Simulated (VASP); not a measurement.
Write the native input for VASP 6.6.1 that does the following.

- Task: single point
- Functional: PBE
- Potentials or basis: VASP PAW PBE potentials, release 64 (Ga_d, N)
- Cutoff: 520 eV
- k mesh: 10 × 10 × 2
- Occupations: gaussian, width 0.05 eV
- Spin: no spin polarisation
- Dipole correction: no
- Further INCAR settings: ALGO = Normal; EDIFF = 1e-06; NBANDS = 66

The structure of GaN lies in POSCAR:

```
GaN
1.0
    2.2535006075     -2.2535006075      0.0000000000
    2.2535006075      0.0000000000     -2.2535006075
    9.3894356312      8.8262858294      8.8262858294
Ga N
6 6
Direct
    0.6614631933      0.6614631933      0.0624666667
   -0.0746201400     -0.0746201400      0.8958000000
    0.3142465267      0.3142465267      0.2291333333
    0.6198131933      0.6198131933      0.5624666667
   -0.0329701400     -0.0329701400      0.3958000000
    0.2725965267      0.2725965267      0.7291333333
    0.6302256933      0.6302256933      0.4374666667
    0.9774423600      0.9774423600      0.2708000000
    0.2830090267      0.2830090267      0.6041333333
    0.5885756933      0.5885756933      0.9374666667
   -0.0642076400     -0.0642076400      0.7708000000
    0.3246590267      0.3246590267      0.1041333333
```

The input as run:

INCAR

```
SYSTEM = GaN
ALGO = Normal
EDIFF = 1E-6
ENCUT = 520
GGA = PE
ISIF = 2
ISMEAR = 0
LASPH = .True.
LCHARG = .True.
LELF = .True.
LREAL = .False.
LVHAR = .True.
LWAVE = .False.
NBANDS = 66
NELM = 100
PREC = Accurate
SIGMA = 0.05
```

KPOINTS

```
k-points
0
Gamma
  10 10 2
  0 0 0
```

Potentials or basis: VASP PAW PBE potentials, release 64 (Ga_d, N).

The run is started by

```console
$ cat potpaw_PBE.64/Ga_d/POTCAR potpaw_PBE.64/N/POTCAR > POTCAR
$ mpirun -np 1 vasp_std > vasp.out
```

Results of the run:

- Pressure: 4.8 GPa
- Largest force: 0.792 eV/Å
- Band gap on the k mesh: 1.56 eV, direct

Wall time 8 min on 1 thread of AMD EPYC 9R45 96-Core Processor (Zen 5), with other jobs on the host, peak memory 0.47 GiB.
